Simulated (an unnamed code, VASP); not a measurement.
**RbCl3 in VASP and in the unnamed code**

```xyz
8
Lattice="7.9928 0.0000 0.0000 -3.9964 6.9220 0.0000 0.0000 0.0000 4.3484" Properties=species:S:1:pos:R:3 pbc="T T T"
Rb    3.9964    2.3073    3.2613
Rb    0.0000    4.6146    1.0871
Cl    4.8454    4.2341    1.0871
Cl   -0.8490    2.6879    3.2613
Cl    2.0931    4.8428    3.2613
Cl    1.9033    2.0792    1.0871
Cl   -1.2441    6.3133    3.2613
Cl    5.2406    0.6087    1.0871
```

Change from the starting cell: species swapped into the CeBr3 type (P6_3/m, No. 176).

Alike in both runs: task single point; functional PBE; k mesh 3 × 3 × 4; occupations gaussian, width 0.1 eV; no spin polarisation.

|  | VASP | unnamed code |
| --- | --- | --- |
| version | VASP 6.6.1 | unnamed code |
| potentials or method | VASP PAW PBE potentials, release 64 (Rb_sv, Cl) | scalar-relativistic, plane waves, PAW |
| plane-wave cutoff (eV) | 520 | 420 |
| valence electrons in the cell | 60 | 60 |

VASP gave:

- gap on the k mesh at the Fermi level (eV): none
- pressure (GPa): 3.3
- traceless stress, the component that is largest in VASP (GPa): 1.39
- rms of the force components (eV/Å): 0.247

Q: Which values does the unnamed code return?

A: gap on the k mesh at the Fermi level (eV): none; pressure (GPa): 3.3; traceless stress, the component that is largest in VASP (GPa): 1.38; rms of the force components (eV/Å): 0.243.

Atom by atom the forces differ by 0.004 eV/Å (rms over components). A gap of «none» marks a metal or a gap that the smearing closes. With one functional, cell and mesh, what is left measures potentials, basis and numerics.

The k mesh is coarse, so the values compare programs but aren't converged.

Cost of the runs:

- unnamed code: 5.2 s of wall time on 1 thread of an Intel Xeon at 2.7 GHz, started by `dft run input.yaml --threads 1 --pin off --max-ram 2560MiB --backend cpu --events-out ev --progress --plain --runs-dir out`.

Each run was timed once on a host shared with other jobs, which can slow it. A time includes anything else that the run computed. The unnamed code was a development build. These times show the scale of the cost.
